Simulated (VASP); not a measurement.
# Pd (Fm-3m) in VASP: a series of runs, part 3 of 3

VASP 6.6.1.

## (7) Relaxation of cell and atoms, PBEsol, target pressure 190 GPa, at which the enthalpy is minimised

Contents of INCAR:

```
SYSTEM = Pd
  PREC = Accurate
  ENCUT = 500
  EDIFF = 1E-7
  ISMEAR = -1
  SIGMA = 0.05
  LREAL = .False.
  LASPH = .True.
  NELM = 120
  ALGO = Normal
  ISIF = 3
  LWAVE = .False.
  LCHARG = .False.
  GGA = PS
  IBRION = 2
  NSW = 60
  EDIFFG = -0.005
  PSTRESS = 1900.0
  GGA_COMPAT = .False.
  NELMIN = 4
```

Contents of KPOINTS:

```
Automatic mesh
0
Gamma
  19 19 19
  0 0 0
```

Contents of POSCAR:

```
Pd
1.0
    0.0000000000      1.7212945332      1.7212945332
    1.7212945332      0.0000000000      1.7212945332
    1.7212945332      1.7212945332      0.0000000000
Pd
1
Direct
    0.0000000000      0.0000000000      0.0000000000
```

Potentials or basis: VASP PAW PBE potentials, release 64 (Pd).

Started as:

```console
$ cat potpaw_PBE.64/Pd/POTCAR > POTCAR
$ mpirun -np 1 vasp_std > vasp.out
```

OUTCAR:

```text
SYSTEM = Pd
   PREC = Accurate
   ENCUT = 500
   EDIFF = 1E-7
   ISMEAR = -1
   LREAL = .False.
   LASPH = .True.
   NELM = 120
   ISIF = 3
   GGA = PS
   IBRION = 2
   NSW = 60
   EDIFFG = -0.005
   PSTRESS = 1900.0
   NELMIN = 4

 ion  position               nearest neighbor table
   1  0.000  0.000  0.000-

  LATTYP: Found a face centered cubic cell.
 ALAT       =     3.4425890664

  Lattice vectors:

 A1 = (   0.0000000000,   1.7212945332,   1.7212945332)
 A2 = (   1.7212945332,   0.0000000000,   1.7212945332)
 A3 = (   1.7212945332,   1.7212945332,   0.0000000000)

Analysis of symmetry for initial positions (statically):
=====================================================================
 Subroutine PRICEL returns:
 Original cell was already a primitive cell.

 Routine SETGRP: Setting up the symmetry group for a
 face centered cubic supercell.

 Subroutine GETGRP returns: Found 48 space group operations
 (whereof 48 operations were pure point group operations)
 out of a pool of 48 trial point group operations.

The static configuration has the point symmetry O_h .

Analysis of symmetry for dynamics (positions and initial velocities):
=====================================================================
 Subroutine PRICEL returns:
 Original cell was already a primitive cell.

 Routine SETGRP: Setting up the symmetry group for a
 face centered cubic supercell.

 Subroutine GETGRP returns: Found 48 space group operations
 (whereof 48 operations were pure point group operations)
 out of a pool of 48 trial point group operations.

The dynamic configuration has the point symmetry O_h .

 Subroutine INISYM returns: Found 48 space group operations
 (whereof 48 operations are pure point group operations),
 and found     1 'primitive' translations

[... 124 lines left out ...]
 non-spin polarized calculation
  energy-cutoff  :      500.00
  volume of cell :       10.20
 maximum number of plane-waves:       271
 NGX is ok and might be reduce to    18

--------------------------------------- Ionic step        1  -------------------------------------------

 number of electron      10.0000004 magnetization

 Free energy of the ion-electron system (eV)
  ---------------------------------------------------
  ext. energy  EPLUGINS =         0.00000000
  ---------------------------------------------------
  free energy    TOTEN  =        -4.22012863 eV

  energy without entropy =       -4.20648745  energy(sigma->0) =       -4.21330804

------------------------ aborting loop because EDIFF is reached ----------------------------------------

  FORCE on cell =-STRESS in cart. coord.  units (eV):
  Direction    XX          YY          ZZ          XY          YZ          ZX
  --------------------------------------------------------------------------------------
  -------------------------------------------------------------------------------------
  Total       11.8186585     11.8186585     11.8186585     -0.0000000      0.0000000      0.0000000
  in kB     1856.4497730   1856.4497730   1856.4497730     -0.0000000      0.0000000      0.0000000
  external PRESSURE =     -43.5502270 kB  Pullay stress =    1900.0000000 kB
[... 61 lines left out ...]
--------------------------------------- Ionic step        3  -------------------------------------------

 number of electron      10.0000004 magnetization

 Free energy of the ion-electron system (eV)
  ---------------------------------------------------
  ext. energy  EPLUGINS =         0.00000000
  ---------------------------------------------------
  free energy    TOTEN  =        -4.16954341 eV

  energy without entropy =       -4.15596711  energy(sigma->0) =       -4.16275526

 E-fermi :  17.5380     XC(G=0): -15.8219

 val. band max:       17.5275255495   @ k =   0.4211   0.3684   0.0000
 cond. band min:      17.5488916036   @ k =  -0.2632   0.4211   0.1579
 fundamental gap:      0.0213660541
 Fermi energy:        17.5379685771

 k-point     1 :       0.0000    0.0000    0.0000
  band No.  band energies     occupation
      1       6.9405      2.00000
      2      12.3172      2.00000
      3      12.3172      2.00000
      4      12.3172      2.00000
      5      15.2939      2.00000
      6      15.2939      2.00000
      7      33.8494      0.00000
      8      40.9461      0.00000
      9      40.9461      0.00000
[... 265 lines left out ...]
 k-point    24 :      -0.2632    0.0526    0.0000
  band No.  band energies     occupation
      1       9.0265      2.00000
      2      12.5569      2.00000
      3      12.8130      2.00000
      4      12.8894      2.00000
      5      15.3553      2.00000
      6      16.3924      2.00000
      7      33.5349      0.00000
      8      36.7049      0.00000
      9      41.9658      0.00000

 [... further k-points ...]

------------------------ aborting loop because EDIFF is reached ----------------------------------------

  FORCE on cell =-STRESS in cart. coord.  units (eV):
  Direction    XX          YY          ZZ          XY          YZ          ZX
  --------------------------------------------------------------------------------------
  -------------------------------------------------------------------------------------
  Total       12.0400739     12.0400739     12.0400739      0.0000000      0.0000000      0.0000000
  in kB     1899.2670136   1899.2670136   1899.2670136      0.0000000      0.0000000      0.0000000
  external PRESSURE =      -0.7329864 kB  Pullay stress =    1900.0000000 kB
[... 20 lines left out ...]
  energy  without entropy=       -4.1559671099  energy(sigma->0) =       -4.16275526

  enthalpy is  TOTEN    =         7.8751771102 eV   P V=       12.0447205209

 reached required accuracy - stopping structural energy minimisation
```

It took 40 s on 1 thread of Intel Xeon 8259CL, shared host; peak memory 0.14 GiB.

Results:

| Property | Result |
| --- | --- |
| Free energy | -4.1695 eV |
| Relaxed volume | 10.16 Å³/atom |
| Relaxed cell | a = 2.431 Å, b = 2.431 Å, c = 2.431 Å, α = 60.00°, β = 60.00°, γ = 60.00° |
| Space group after relaxing (to 0.1 Å) | Fm-3m (No. 225) |
| Energy change on relaxing (the run minimises the enthalpy) | +50.6 meV/atom |
| Ionic steps | 3 |
| Pressure after relaxing | 189.9 GPa |
| Band gap on the k mesh | zero (bands 5 and 6 overlap by 2.98 eV) |

Step by step:
| step | energy change (eV) | largest force (eV/Å) | pressure (GPa) | volume (Å³) |
| --- | --- | --- | --- | --- |
| 1 | 0.0000 | 0.0000 | 185.64 | 10.20 |
| 2 | 0.5212 | 0.0000 | 229.37 | 9.80 |
| 3 | 0.0506 | 0.0000 | 189.93 | 10.16 |

Final structure:
```cif
data_structure
_symmetry_space_group_name_H-M 'P 1'
_symmetry_Int_Tables_number 1
_cell_length_a 2.4308
_cell_length_b 2.4308
_cell_length_c 2.4308
_cell_angle_alpha 60.000
_cell_angle_beta 60.000
_cell_angle_gamma 60.000
_cell_volume 10.16
loop_
_atom_site_label
_atom_site_type_symbol
_atom_site_fract_x
_atom_site_fract_y
_atom_site_fract_z
_atom_site_occupancy
Pd1 Pd 0.00000 0.00000 0.00000 1
```

Caveat: the cell is relaxed towards a set pressure, so the run minimises the enthalpy, not the energy; the PAW data sets were made with another functional, which shifts forces and pressure a little.

## (8) The runs side by side

| task | cell | k mesh | gap on the mesh (eV) | pressure (GPa) |
| --- | --- | --- | --- | --- |
| single point | a = 2.434 Å, angles 60.0°, 1 atom | 19 × 19 × 19 | none | 185.6 |
| single point | a = 2.431 Å, angles 60.0°, 1 atom | 19 × 19 × 19 | none | 189.8 |
| single point | a = 2.740 Å, angles 60.0°, 1 atom | 18 × 18 × 18 | none | -0.3 |
| relaxation of cell and atoms | relaxed to 190 GPa from a = 2.431 Å, angles 60.0°, 1 atom | 19 × 19 × 19 | none | 190.0 |
| relaxation of cell and atoms | relaxed to 190 GPa from a = 2.434 Å, angles 60.0°, 1 atom | 19 × 19 × 19 | none | 189.9 |

Alike in all rows: level PBEsol; potentials or basis VASP PAW PBE potentials, release 64 (Pd); no spin polarisation; cutoff (eV) 500; smearing fermi-dirac 0.05 eV.

Caveats: the PAW data sets were made with another functional, which shifts forces and pressure a little; the cell stands under pressure (at least some runs); the cell is relaxed towards a set pressure, so the run minimises the enthalpy, not the energy (at least some runs).

Absolute energies hang on the potentials; compare differences alone.

The gap in the log of VASP goes by the Fermi energy; the results here count the filled bands.